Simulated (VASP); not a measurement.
# Ta3WO2 in VASP: a series of runs, part 2 of 2

VASP 6.6.1. Earlier steps stand in the parts before.

## Step 3: Single point, PBE

File INCAR:

```
  PREC = Accurate
  ENCUT = 600
  EDIFF = 1E-6
  ISMEAR = 0
  SIGMA = 0.2
  LREAL = False
  LASPH = True
  NELM = 120
  ALGO = Normal
  ISIF = 2
  LWAVE = False
  LCHARG = True
  GGA = PE
  LELF = True
  LVHAR = True
  NBANDS = 71
  GGA_COMPAT = False
```

File KPOINTS:

```
regular mesh
0
Gamma
  6 6 4
```

File POSCAR:

```
Ta3WO2
1.0
   -4.3130035689      0.0000000000      0.0000000000
    0.0000000000      0.0000000000     -4.3274434498
    0.0000000000     -8.6260071377      0.0000000000
Ta W O
6 2 4
Direct
    0.0000000000      0.0000000000      0.7500000000
    0.0000000000      0.0000000000      0.2500000000
    0.5000000000      0.0000000000      1.0000000000
    0.5000000000      0.0000000000      0.5000000000
    0.5000000000      0.5000000000      0.7500000000
    0.5000000000      0.5000000000      0.2500000000
    1.0000000000      0.5000000000      0.5000000000
    1.0000000000      0.5000000000      0.0000000000
    1.0000000000      0.0000000000      0.5000000000
    1.0000000000      0.0000000000      0.0000000000
    0.5000000000      0.0000000000      0.7500000000
    0.5000000000      0.0000000000      0.2500000000
```

Potentials or basis: VASP PAW PBE potentials, release 64 (Ta_pv, W_sv, O).

Started as:

```bash
$ cat potpaw_PBE.64/Ta_pv/POTCAR potpaw_PBE.64/W_sv/POTCAR potpaw_PBE.64/O/POTCAR > POTCAR
$ mpirun -np 1 vasp_std > vasp.out
```

OUTCAR:

```text
PREC = Accurate
   ENCUT = 600
   EDIFF = 1E-6
   ISMEAR = 0
   LREAL = False
   LASPH = True
   NELM = 120
   ISIF = 2
   GGA = PE

 ion  position               nearest neighbor table
   1  0.000  0.000  0.750-   9 2.16  10 2.16  11 2.16  11 2.16   3 3.05   3 3.05   4 3.05   4 3.05
                             8 3.05   8 3.05   7 3.05   7 3.05   5 3.05   5 3.05   5 3.05   5 3.05
   2  0.000  0.000  0.250-   9 2.16  10 2.16  12 2.16  12 2.16   3 3.05   3 3.05   4 3.05   4 3.05
                             8 3.05   8 3.05   7 3.05   7 3.05   6 3.05   6 3.05   6 3.05   6 3.05
   3  0.500  0.000  0.000-  11 2.16  12 2.16  10 2.16  10 2.16   1 3.05   1 3.05   2 3.05   2 3.05
                             6 3.05   6 3.05   5 3.05   5 3.05   8 3.05   8 3.05   8 3.05   8 3.05
   4  0.500  0.000  0.500-  11 2.16  12 2.16   9 2.16   9 2.16   1 3.05   1 3.05   2 3.05   2 3.05
                             6 3.05   6 3.05   5 3.05   5 3.05   7 3.05   7 3.05   7 3.05   7 3.05
   5  0.500  0.500  0.750-  11 2.16  11 2.16   7 3.05   8 3.05   7 3.05   8 3.05   4 3.05   4 3.05
                             3 3.05   3 3.05   1 3.05   1 3.05   1 3.05   1 3.05
   6  0.500  0.500  0.250-  12 2.16  12 2.16   7 3.05   8 3.05   7 3.05   8 3.05   4 3.05   4 3.05
[... 2012 lines left out ...]

  FORCE on cell =-STRESS in cart. coord.  units (eV):
  Direction    XX          YY          ZZ          XY          YZ          ZX
  --------------------------------------------------------------------------------------
  -------------------------------------------------------------------------------------
  Total        0.4536640      0.5022288      1.0665046      0.0000000      0.0000000      0.0000000
  in kB        4.5146478      4.9979418     10.6133450      0.0000000      0.0000000      0.0000000
  external PRESSURE =       6.7086449 kB  Pullay stress =       0.0000000 kB

 VOLUME and BASIS-vectors are now :
 -----------------------------------------------------------------------------
  energy-cutoff  :      600.00
  volume of cell :      161.00
      direct lattice vectors                 reciprocal lattice vectors
    -4.313003569  0.000000000  0.000000000    -0.231856984  0.000000000  0.000000000
     0.000000000  0.000000000 -4.327443450     0.000000000  0.000000000 -0.231083320
     0.000000000 -8.626007138  0.000000000     0.000000000 -0.115928492  0.000000000

 POSITION                                       TOTAL-FORCE (eV/Angst)
 -----------------------------------------------------------------------------------
      0.00000     -6.46951      0.00000        -0.000000      0.000000      0.000000
      0.00000     -2.15650      0.00000        -0.000000      0.000000      0.000000
     -2.15650      0.00000      0.00000         0.000000      0.000000      0.000000
     -2.15650     -4.31300      0.00000         0.000000      0.000000      0.000000
     -2.15650     -6.46951     -2.16372        -0.000000      0.000000     -0.000000
     -2.15650     -2.15650     -2.16372        -0.000000      0.000000      0.000000
      0.00000     -4.31300     -2.16372        -0.000000      0.000000      0.000000
      0.00000      0.00000     -2.16372        -0.000000      0.000000      0.000000
      0.00000     -4.31300      0.00000         0.000000      0.000000      0.000000
      0.00000      0.00000      0.00000         0.000000      0.000000      0.000000
     -2.15650     -6.46951      0.00000        -0.000000     -0.000000      0.000000
     -2.15650     -2.15650      0.00000        -0.000000      0.000000      0.000000
 -----------------------------------------------------------------------------------
    total drift:                               -0.000000     -0.000000      0.000000

  FREE ENERGIE OF THE ION-ELECTRON SYSTEM (eV)
  ---------------------------------------------------
  free  energy   TOTEN  =      -125.4204045498 eV

  energy  without entropy=     -125.2132511013  energy(sigma->0) =     -125.31682783
```

OSZICAR:

```text
N       E                     dE             d eps       ncg     rms          rms(c)
DAV:   1     0.149908380425E+04    0.14991E+04   -0.70976E+04  6832   0.200E+03
DAV:   2     0.114307596335E+01   -0.14979E+04   -0.14576E+04  6981   0.595E+02
DAV:   3    -0.130082617569E+03   -0.13123E+03   -0.12731E+03  8157   0.158E+02
DAV:   4    -0.135199019670E+03   -0.51164E+01   -0.49449E+01  8272   0.274E+01
DAV:   5    -0.135362116554E+03   -0.16310E+00   -0.16186E+00  8712   0.402E+00    0.518E+01
DAV:   6    -0.126490592564E+03    0.88715E+01   -0.44053E+01  8351   0.281E+01    0.241E+01
DAV:   7    -0.125584707464E+03    0.90589E+00   -0.58500E+00  8410   0.101E+01    0.914E+00
DAV:   8    -0.125496235676E+03    0.88472E-01   -0.15516E+00  8706   0.526E+00    0.274E+00
DAV:   9    -0.125428631576E+03    0.67604E-01   -0.51718E-01  8733   0.240E+00    0.127E+00
DAV:  10    -0.125425599383E+03    0.30322E-02   -0.10193E-01  8714   0.104E+00    0.665E-01
DAV:  11    -0.125420573832E+03    0.50256E-02   -0.27483E-02  8601   0.717E-01    0.162E-01
DAV:  12    -0.125420424262E+03    0.14957E-03   -0.32148E-03  8504   0.229E-01    0.574E-02
DAV:  13    -0.125420402407E+03    0.21855E-04   -0.24801E-04  8344   0.724E-02    0.201E-02
DAV:  14    -0.125420404268E+03   -0.18618E-05   -0.14799E-05  8064   0.215E-02    0.919E-03
DAV:  15    -0.125420404550E+03   -0.28141E-06   -0.24809E-06  5984   0.938E-03
   1 F= -.12542040E+03 E0= -.12531683E+03  d E =-.207153E+00
```

It took 11 min on 1 thread of Oxide Virtual Turin-like, shared host; peak memory 0.61 GiB.

What came out:

- Free energy: -125.4204 eV
- Pressure: 0.7 GPa
- Band gap on the k mesh: zero (bands 59 and 60 overlap by 1.28 eV)

Levels at points of the mesh, in eV from the Fermi level:
```csv
k point,band 55,band 56,band 57,band 58,band 59,band 60,band 61,band 62,band 63,band 64
"(0.00, 0.00, 0.00)",-1.14,-1.11,-1.11,-1.01,-0.15,0.57,0.98,1.06,1.12,1.22
"(0.50, 0.00, 0.00)",-1.29,-1.14,-0.15,0.23,0.23,0.35,0.57,1.12,1.20,1.20
"(0.00, 0.50, 0.00)",-1.41,-1.22,-0.77,-0.34,-0.33,-0.33,-0.17,0.79,0.85,0.85
"(0.50, 0.50, 0.00)",-0.77,-0.49,-0.33,-0.31,-0.31,-0.17,0.78,1.37,1.55,1.60
"(0.00, 0.00, 0.50)",-0.64,-0.64,-0.44,-0.44,0.94,0.94,1.20,1.20,1.33,1.33
"(0.50, 0.00, 0.50)",-1.13,-1.13,-0.82,-0.82,0.37,0.37,0.81,0.81,1.26,1.26
"(0.00, 0.50, 0.50)",-1.63,-1.63,-1.21,-1.21,-0.16,-0.16,0.44,0.44,0.94,0.94
"(0.50, 0.50, 0.50)",-1.10,-1.10,-0.70,-0.70,0.51,0.51,0.53,0.53,1.44,1.44
```

Caveat: spin-orbit coupling is left out, which moves the levels of the heavy elements.
